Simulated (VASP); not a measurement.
Wanted: the native input for a VASP 6.6.1 run.

```yaml
Task: relaxation of cell and atoms
Functional: PBEsol
Potentials_or_basis: VASP PAW PBE potentials, release 64 (Zr_sv, O)
Cutoff: 600 eV
k_mesh: 8 × 8 × 8
Occupations: gaussian, width 0.02 eV
Spin: no spin polarisation
Target_pressure: 2 GPa
Dipole_correction: no
Further_INCAR_settings: ALGO = Normal; EDIFF = 1e-07; IBRION = 2; EDIFFG = -0.008; NSW = 70; ISIF = 3
```

The structure of ZrO2 lies in POSCAR:

```
ZrO2
1.0
    0.0000000000      2.5158318561      2.5158318561
    2.5158318561      0.0000000000      2.5158318561
    2.5158318561      2.5158318561      0.0000000000
Zr O
1 2
Direct
    0.0000000000      0.0000000000      0.0000000000
    0.2500000000      0.2500000000      0.2500000000
    0.7500000000      0.7500000000      0.7500000000
```

The input as run:

INCAR

```
PREC = Accurate
ENCUT = 600
EDIFF = 1E-7
ISMEAR = 0
SIGMA = 0.02
LREAL = F
LASPH = T
NELM = 120
ALGO = Normal
ISIF = 3
LWAVE = F
LCHARG = F
GGA = PS
IBRION = 2
NSW = 70
EDIFFG = -0.008
PSTRESS = 20.0
GGA_COMPAT = F
NELMIN = 4
```

KPOINTS

```
regular mesh
0
Gamma
  8 8 8
```

Potentials or basis: VASP PAW PBE potentials, release 64 (Zr_sv, O).

The run is started by

```sh
$ cat potpaw_PBE.64/Zr_sv/POTCAR potpaw_PBE.64/O/POTCAR > POTCAR
$ mpirun -np 1 vasp_std > vasp.out
```

Results of the run:

The relaxed volume is 10.75 Å³/atom and the relaxed cell is a = 3.573 Å, b = 3.573 Å, c = 3.573 Å, α = 60.00°, β = 60.00°, γ = 60.00°. The space group after relaxing (to 0.1 Å) is Fm-3m (No. 225), the energy change on relaxing (the run minimises the enthalpy) is -3.1 meV/atom and the ionic steps are 3. The pressure after relaxing is 2.0 GPa. The band gap on the k mesh is 3.34 eV (least direct gap 3.78 eV).

Caveat: the cell is relaxed towards a set pressure, so the run minimises the enthalpy, not the energy; the PAW data sets were made with another functional, which shifts forces and pressure a little.

Wall time 110 s on 1 thread of AMD EPYC 7R13, with other jobs on the host, peak memory 0.17 GiB.
